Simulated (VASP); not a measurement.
A run of VASP 6.6.1:

The input INCAR:

```
  PREC = Accurate
  ENCUT = 400
  EDIFF = 1E-6
  ISMEAR = 1
  SIGMA = 0.1
  LREAL = False
  LASPH = True
  NELM = 120
  ALGO = Normal
  ISIF = 2
  LWAVE = False
  LCHARG = False
  LDIPOL = True
  IDIPOL = 3
  DIPOL = 0.5 0.5 0.760
  GGA = PS
  NBANDS = 22
  GGA_COMPAT = False
  NELMDL = -8
```

The input KPOINTS:

```
regular mesh
0
Gamma
  8 8 1
```

Contents of POSCAR:

```
Al
1.0
    4.1063487249      0.0000000000      0.0000000000
    0.0000000000      4.1063487249      0.0000000000
    0.0000000000      0.0000000000     36.3396437755
Al
8
Direct
    0.5000000000      0.0000000000      0.6746509499
    0.0000000000      0.5000000000      0.6746509499
    0.0000000000      1.0000000000      0.7314650794
    0.5000000000      0.5000000000      0.7329484143
    0.5000000000      1.0000000000      0.7878222876
    0.0000000000      0.5000000000      0.7878222876
    0.0000000000      1.0000000000      0.8440140209
    0.5000000000      0.5000000000      0.8439145637
```

Potentials or basis: VASP PAW PBE potentials, release 64 (Al).

Run with:

```sh
$ cat potpaw_PBE.64/Al/POTCAR > POTCAR
$ mpirun -np 1 vasp_std > vasp.out
```

Hardware: 1 thread of Intel Xeon 8481C (shared host).

How long does it take, and how much memory?

Wall time 4.6 min on 1 thread of Intel Xeon 8481C, on a shared host, peak memory 0.5 GiB. Counts: scf iterations 31, k points 15.
